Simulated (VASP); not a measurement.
# InP (F-43m) in VASP: further runs

Runs on InP. Level: PBEsol. Tasks: single point.

Everything below comes from runs of VASP 6.6.1. Logs are shortened: lines on timing, memory, paths and dates and some standing lists are left out, and cuts for length are marked.

## 1. The cell of the first run

The structure is cubic, space group F-43m (No. 216). The conventional cell has a = 5.879 Å, b = 5.879 Å, c = 5.879 Å, α = 90.00°, β = 90.00°, γ = 90.00°. In (site symmetry -43m) has 4 P at 2.55 Å within 3.4 Å. Within 3.4 Å of P (site symmetry -43m) lie 4 In at 2.55 Å.

## 2. Single point, PBEsol

INCAR

```
SYSTEM = InP
PREC = Accurate
ENCUT = 520
EDIFF = 1E-6
ISMEAR = 0
SIGMA = 0.1
LREAL = .False.
LASPH = .True.
NELM = 100
ALGO = Normal
ISIF = 2
LWAVE = .False.
LCHARG = .False.
GGA = PS
NBANDS = 36
```

KPOINTS

```
Automatic mesh
0
Gamma
  10 10 10
  0 0 0
```

POSCAR

```
InP
1.0
    0.0000000000      2.9392576383     -2.9392576383
    5.8785152766      0.0000000000      0.0000000000
   -2.9392576383     -5.8785152766     -2.9392576383
In P
3 3
Direct
    1.0000000000      0.0000000000      1.0000000000
    0.3333333333      0.3333333333      0.6666666667
    0.6666666667      0.6666666667      0.3333333333
    0.1666666667      0.4166666667      0.3333333333
    0.5000000000      0.7500000000      0.0000000000
    0.8333333333      0.0833333333      0.6666666667
```

Potentials or basis: VASP PAW PBE potentials, release 64 (In_d, P).

Started as:

```
cat potpaw_PBE.64/In_d/POTCAR potpaw_PBE.64/P/POTCAR > POTCAR
mpirun -np 1 vasp_std > vasp.out
```

OUTCAR:

```text
SYSTEM = InP
   PREC = Accurate
   ENCUT = 520
   EDIFF = 1E-6
   ISMEAR = 0
   LREAL = .False.
   LASPH = .True.
   NELM = 100
   ISIF = 2
   GGA = PS

 ion  position               nearest neighbor table
   1  0.000  0.000  0.000-   6 2.55   5 2.55   4 2.55   5 2.55
   2  0.333  0.333  0.667-   5 2.55   6 2.55   6 2.55   4 2.55
   3  0.667  0.667  0.333-   5 2.55   4 2.55   6 2.55   4 2.55
   4  0.167  0.417  0.333-   1 2.55   3 2.55   3 2.55   2 2.55
   5  0.500  0.750  0.000-   3 2.55   2 2.55   1 2.55   1 2.55
   6  0.833  0.083  0.667-   1 2.55   2 2.55   3 2.55   2 2.55

  LATTYP: Found a body centered orthorhombic cell.
 ALAT       =     4.1567380154
 B/A-ratio  =     1.4142135624
 C/A-ratio  =     3.0000000000

  Lattice vectors:

 A1 = (   2.9392576383,   5.8785152766,   2.9392576383)
 A2 = (  -2.9392576383,   2.9392576383,   5.8785152766)
 A3 = (   2.9392576383,  -5.8785152766,  -2.9392576383)

Analysis of symmetry for initial positions (statically):
=====================================================================
 Subroutine PRICEL returns following result:

  LATTYP: Found a face centered cubic cell.
 ALAT       =     5.8785152757

  Lattice vectors:

 A1 = (  -0.0000000009,   2.9392576374,  -2.9392576383)
 A2 = (   2.9392576380,   2.9392576380,   0.0000000000)
 A3 = (   2.9392576377,  -0.0000000006,  -2.9392576383)

   3 primitive cells build up your supercell.

 Routine SETGRP: Setting up the symmetry group for a
 body centered orthorhombic supercell.

 Subroutine GETGRP returns: Found  4 space group operations
 (whereof  4 operations were pure point group operations)
 out of a pool of  8 trial point group operations.

The static configuration has the point symmetry C_2v.

Analysis of symmetry for dynamics (positions and initial velocities):
=====================================================================
 Subroutine PRICEL returns following result:

  LATTYP: Found a face centered cubic cell.
 ALAT       =     5.8785152757

  Lattice vectors:

 A1 = (  -0.0000000009,   2.9392576374,  -2.9392576383)
 A2 = (   2.9392576380,   2.9392576380,   0.0000000000)
 A3 = (   2.9392576377,  -0.0000000006,  -2.9392576383)

   3 primitive cells build up your supercell.

 Routine SETGRP: Setting up the symmetry group for a
 body centered orthorhombic supercell.

 Subroutine GETGRP returns: Found  4 space group operations
 (whereof  4 operations were pure point group operations)
 out of a pool of  8 trial point group operations.

The dynamic configuration has the point symmetry C_2v.

 Subroutine INISYM returns: Found  4 space group operations
 (whereof  4 operations are pure point group operations),
 and found     3 'primitive' translations

----------------------------------------------------------------------------------------

                                     Primitive cell

  volume of cell :      50.7859

  direct lattice vectors                    reciprocal lattice vectors
    -0.000000001  2.939257637 -2.939257638    -0.170110981  0.170110981 -0.170110981
     2.939257638  2.939257638  0.000000000     0.170110981  0.170110981  0.170110981
     2.939257638 -0.000000001 -2.939257638     0.170110981 -0.170110981 -0.170110981

  length of vectors
     4.156738015  4.156738015  4.156738015     0.294640862  0.294640862  0.294640862

  position of ions in fractional coordinates (direct lattice)
     0.000000000  0.000000000  0.000000000
     0.750000000  0.750000000  0.750000000

  ion indices of the primitive-cell ions
   primitive index   ion index
                 1           1
                 2           6

----------------------------------------------------------------------------------------

 KPOINTS: Automatic mesh

Automatic generation of k-mesh.
 Grid dimensions read from file:
 generate k-points for:   10   10   10

 Generating k-lattice:

  Cartesian coordinates                     Fractional coordinates (reciprocal lattice)
     0.000000000  0.011340732 -0.022681464     0.100000000  0.000000000  0.000000000
     0.017011098 -0.005670366 -0.005670366     0.000000000  0.100000000  0.000000000
     0.000000000 -0.011340732 -0.011340732     0.000000000  0.000000000  0.100000000

  Length of vectors
     0.025358648  0.018806477  0.016038217

  Shift w.r.t. Gamma in fractional coordinates (k-lattice)
     0.000000000  0.000000000  0.000000000

 Subroutine IBZKPT returns following result:
 ===========================================

 Found    171 irreducible k-points:

 Following reciprocal coordinates:
            Coordinates               Weight
  0.000000  0.000000  0.000000      1.000000
  0.100000  0.000000  0.000000      4.000000
  0.200000  0.000000  0.000000      4.000000
  0.300000  0.000000  0.000000      4.000000
  0.400000  0.000000  0.000000      4.000000
  0.500000  0.000000  0.000000      2.000000
[... 16 lines left out ...]
 -0.400000  0.200000  0.000000      8.000000
 -0.300000  0.200000  0.000000      8.000000
 [... further k-points ...]
   k-points           NKPTS =    171   k-points in BZ     NKDIM =    171   number of bands    NBANDS=     36
   number of dos      NEDOS =    301   number of ions     NIONS =      6
   total plane-waves  NPLWV =  82944
   dimension x,y,z NGX =    32 NGY =   48 NGZ =   54
   dimension x,y,z NGXF=    64 NGYF=   96 NGZF=  108
   ions per type =               3   3
   NGX,Y,Z   is equivalent  to a cutoff of  12.80, 13.57, 12.47 a.u.
   NGXF,Y,Z  is equivalent  to a cutoff of  25.60, 27.15, 24.94 a.u.
 SYSTEM =  InP
   PREC   = accura    normal or accurate (medium, high low for compatibility)
   ISTART =      0    job   : 0-new  1-cont  2-samecut
   ICHARG =      2    charge: 1-file 2-atom 10-const
   ISPIN  =      1    spin polarized calculation?
   LNONCOLLINEAR =      F non collinear calculations
   LSORBIT =      F    spin-orbit coupling
   LASPH  =      T    aspherical Exc in radial PAW
   ENCUT  =  520.0 eV  38.22 Ry    6.18 a.u.   7.73 10.93 13.39*2*pi/ulx,y,z
   NELM   =    100;   NELMIN=  2; NELMDL= -5     # of ELM steps
   EDIFF  = 0.1E-05   stopping-criterion for ELM
   LREAL  =      F    real-space projection
[... 7 lines left out ...]
   TEBEG  =    0.0;   TEEND  =   0.0 temperature during run
   PSTRESS=    0.0 pullay stress
   NELECT =      54.0000    total number of electrons
   NUPDOWN=      -1.0000    fix difference up-down
   EMIN   =  10.00;   EMAX   =-10.00  energy-range for DOS
   EFERMI =   0.00;   METHOD = LEGACY
   ISMEAR =     0;   SIGMA  =   0.10  broadening in eV -4-tet -1-fermi 0-gaus
   EFERMI_NEDOS =   21; number of points for ismear=-14 and -15
   IALGO  =     38    algorithm
   IMIX   =      4    mixing-type and parameters
     AMIX     =   0.40;   BMIX     =  1.00
     AMIX_MAG =   1.60;   BMIX_MAG =  1.00
  volume/ion in A,a.u.               =      25.39       171.36
  Fermi-wavevector in a.u.,A,eV,Ry     =   1.158559  2.189358 18.262530  1.342258
  Thomas-Fermi vector in A             =   2.295160
   LORBIT       =      0    0 simple, 1 ext, 2 COOP (PROOUT), +10 PAW based schemes
   GGA     = PS    functional components
   LHFCALC =     F    Hartree Fock is set to
   AEXX    =    0.0000 exact exchange contribution
   IVDW    =     0    specifies the selected vdW correction
   LEPSILON=     F    determine dielectric tensor
   LRPA    =     F    only Hartree local field effects (RPA)
 non-spin polarized calculation
 Gauss-broadening in eV      SIGMA  =   0.10
  energy-cutoff  :      520.00
  volume of cell :      152.36
 maximum number of plane-waves:      4128
   NGX = 15   NGY = 21   NGZ = 27

 number of electron      53.9999999 magnetization

 Free energy of the ion-electron system (eV)
  ---------------------------------------------------
  ext. energy  EPLUGINS =         0.00000000
  ---------------------------------------------------
  free energy    TOTEN  =       -27.47164528 eV

  energy without entropy =      -27.47164521  energy(sigma->0) =      -27.47164525

 E-fermi :   5.2876     XC(G=0):  -9.4403

 val. band max:        4.9928537133   @ k =   0.0000   0.0000   0.0000
 cond. band min:       5.5599966302   @ k =   0.0000   0.0000   0.0000
 fundamental gap:      0.5671429169
 Fermi energy:         5.2875981047

 k-point     1 :       0.0000    0.0000    0.0000
  band No.  band energies     occupation
      1      -9.2778      2.00000
      2      -9.2778      2.00000
      3      -9.1367      2.00000
      4      -9.1366      2.00000
      5      -9.1366      2.00000
      6      -9.0768      2.00000
[... 28 lines left out ...]
     35       9.9968      0.00000
     36      11.7201      0.00000

 k-point     2 :       0.1000    0.0000    0.0000
  band No.  band energies     occupation
      1      -9.2831      2.00000
      2      -9.2743      2.00000
      3      -9.1475      2.00000
      4      -9.1328      2.00000
      5      -9.1315      2.00000
      6      -9.0832      2.00000
[... 28 lines left out ...]
     35       9.8539      0.00000
     36      10.4743      0.00000

 k-point     3 :       0.2000    0.0000    0.0000
  band No.  band energies     occupation
      1      -9.2860      2.00000
      2      -9.2808      2.00000
      3      -9.1755      2.00000
      4      -9.1218      2.00000
      5      -9.1182      2.00000
      6      -9.0790      2.00000
[... 28 lines left out ...]
     35       9.9337      0.00000
     36      10.0614      0.00000
[... 742 lines left out ...]
 k-point    23 :      -0.4000    0.2000    0.0000
  band No.  band energies     occupation
      1      -9.3005      2.00000
      2      -9.2845      2.00000
      3      -9.2349      2.00000
      4      -9.1006      2.00000
      5      -9.0956      2.00000
      6      -9.0732      2.00000
[... 28 lines left out ...]
     35      10.8164      0.00000
     36      11.1454      0.00000

 k-point    24 :      -0.3000    0.2000    0.0000
  band No.  band energies     occupation
      1      -9.2875      2.00000
      2      -9.2831      2.00000
      3      -9.2073      2.00000
      4      -9.1114      2.00000
      5      -9.1080      2.00000
      6      -9.0766      2.00000
[... 28 lines left out ...]
     35      10.3925      0.00000
     36      11.0600      0.00000

 [... further k-points ...]
[... 5 lines left out ...]
  --------------------------------------------------------------------------------------
  -------------------------------------------------------------------------------------
  Total       -0.0147548     -0.0124324     -0.0124324      0.0000000     -0.0006094      0.0000000
  in kB       -0.1551596     -0.1307379     -0.1307379      0.0000000     -0.0064088      0.0000000
  external PRESSURE =      -0.1388785 kB  Pullay stress =       0.0000000 kB

 VOLUME and BASIS-vectors are now :
 -----------------------------------------------------------------------------
  energy-cutoff  :      520.00
  volume of cell :      152.36
      direct lattice vectors                 reciprocal lattice vectors
     0.000000000  2.939257638 -2.939257638     0.000000000  0.113407321 -0.226814641
     5.878515277  0.000000000  0.000000000     0.170110981 -0.056703660 -0.056703660
    -2.939257638 -5.878515277 -2.939257638     0.000000000 -0.113407321 -0.113407321

 POSITION                                       TOTAL-FORCE (eV/Angst)
 -----------------------------------------------------------------------------------
      0.00000      0.00000      0.00000        -0.000204     -0.000000     -0.000000
     -0.00000     -2.93926     -2.93926        -0.000204     -0.000000     -0.000000
      2.93926      0.00000     -2.93926        -0.000204      0.000000     -0.000000
      1.46963     -1.46963     -1.46963         0.000204      0.000000      0.000000
      4.40889      1.46963     -1.46963         0.000204      0.000000      0.000000
     -1.46963     -1.46963     -4.40889         0.000204      0.000000      0.000000
 -----------------------------------------------------------------------------------
    total drift:                                0.000015     -0.000002     -0.000001

  FREE ENERGIE OF THE ION-ELECTRON SYSTEM (eV)
  ---------------------------------------------------
  free  energy   TOTEN  =       -27.4716452845 eV

  energy  without entropy=      -27.4716452139  energy(sigma->0) =      -27.47164525
```

It took 7.3 min on 1 thread of AMD EPYC 9R45 (Zen 5), shared host; peak memory 0.74 GiB.

Results:

```
Free energy            : -27.4716 eV
Pressure               : 0.0 GPa
Band gap on the k mesh : 0.57 eV
```

Caveat: the PAW data sets were made with another functional, which shifts forces and pressure a little; spin-orbit coupling is left out, which moves the levels of the heavy elements. A k mesh can miss the band edges.

(Continued in part 2 of 2.)
